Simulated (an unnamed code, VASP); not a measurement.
**One calculation of PdBr, two programs**

The input INCAR:

```
SYSTEM = PdBr
ALGO     = Normal         ! electronic algorithm
EDIFF    = 1E-7           ! SCF threshold, eV
EDIFFG   = -0.01          ! ionic threshold
ENCUT    = 500            ! plane-wave cutoff, eV
GGA      = PE             ! functional
GGA_COMPAT= .False.      
IBRION   = 2              ! ionic algorithm
ISIF     = 3              ! what is computed and relaxed
ISMEAR   = 0              ! smearing method
LASPH    = .True.         ! aspherical terms in the spheres
LCHARG   = .False.        ! write CHGCAR
LREAL    = .False.        ! projectors in reciprocal space
LWAVE    = .False.        ! write WAVECAR
NELM     = 120            ! most SCF steps
NELMIN   = 4            
NSW      = 100            ! ionic steps
PREC     = Accurate       ! precision mode
SIGMA    = 0.1            ! smearing width, eV
```

The input KPOINTS:

```
k-points
0
Gamma
  8 8 8
  0 0 0
```

Contents of POSCAR:

```
PdBr
1.0
    5.4513280421      0.0000000000      0.0000000000
    0.0000000000      5.4513280421      0.0000000000
    0.0000000000      0.0000000000      5.4513280421
Pd Br
4 4
Direct
    0.1340000000      0.1340000000      0.1340000000
    0.3660000000      0.8660000000      0.6340000000
    0.6340000000      0.3660000000      0.8660000000
    0.8660000000      0.6340000000      0.3660000000
    0.8445000000      0.8445000000      0.8445000000
    0.6555000000      0.1555000000      0.3445000000
    0.3445000000      0.6555000000      0.1555000000
    0.1555000000      0.3445000000      0.6555000000
```

Input for the unnamed code:

```yaml
crystal:
  lattice:
    - [5.4513280421, 0.0, 0.0]
    - [0.0, 5.4513280421, 0.0]
    - [0.0, 0.0, 5.4513280421]
  atoms:
    - { symbol: Pd, position: [0.134, 0.134, 0.134] }
    - { symbol: Pd, position: [0.366, 0.866, 0.634] }
    - { symbol: Pd, position: [0.634, 0.366, 0.866] }
    - { symbol: Pd, position: [0.866, 0.634, 0.366] }
    - { symbol: Br, position: [0.8445, 0.8445, 0.8445] }
    - { symbol: Br, position: [0.6555, 0.1555, 0.3445] }
    - { symbol: Br, position: [0.3445, 0.6555, 0.1555] }
    - { symbol: Br, position: [0.1555, 0.3445, 0.6555] }
basis:
  ecutwfc: 420
kpoints:
  mp_grid: { grid: [8, 8, 8] }
hamiltonian:
  xc: pbe
scf:
  occupations: { method: gaussian, width: 0.1 }
output:
  forces: true
  stress: true
  eigenvalues: true
relax:
  adjacent_minimum: "off"
  f_tol: 0.01
  max_steps: 80
  cell: { stress_tol: 0.05 }
```

Alike in both runs: task relaxation of cell and atoms; functional PBE; k mesh 8 × 8 × 8; occupations gaussian, width 0.1 eV; no spin polarisation.

|  | VASP | unnamed code |
| --- | --- | --- |
| version | VASP 6.6.1 | unnamed code |
| potentials or method | VASP PAW PBE potentials, release 64 (Pd, Br) | scalar-relativistic, plane waves, PAW |
| plane-wave cutoff (eV) | 500 | 420 |
| valence electrons in the cell | 68 | 100 |

The unnamed code gave:

| Item | Value |
| --- | --- |
| gap on the k mesh at the Fermi level, each at its own relaxed structure (eV) | none |
| relaxed volume (Å³/atom) | 25.63 |
| relaxed length of the cell vector where the two differ most in proportion (Å) | 5.897 |

Task: What did VASP give for the same quantities?

Result: gap on the k mesh at the Fermi level, each at its own relaxed structure (eV): none; relaxed volume (Å³/atom): 25.56; relaxed length of the cell vector where the two differ most in proportion (Å): 5.891.

A gap of «none» marks a metal or a gap that the smearing closes. VASP's potentials hold 68 valence electrons a cell and the unnamed code's 100, so a difference there can come from the potentials and not from the codes.

Noted on VASP's run: the volume moved by over 15 %.

How long it took:

|  | unnamed code | VASP |
| --- | --- | --- |
| wall time | 264 s | not given |
| run on | 1 thread | 1 core |
| processor | Intel Xeon 6975P-C (Granite Rapids) | Intel Xeon 6975P-C (Granite Rapids) |
| launch command | `dft run input.yaml --threads 1 --pin off --max-ram 2560MiB --backend cpu --events-out ev --progress --plain --runs-dir out` | `mpirun -np 1 vasp_std > vasp.out` |

Each time is that of a single run on a host shared with other jobs, which can slow it. The unnamed code's time covers its whole relaxation, of 12 steps. The unnamed code was a development build.
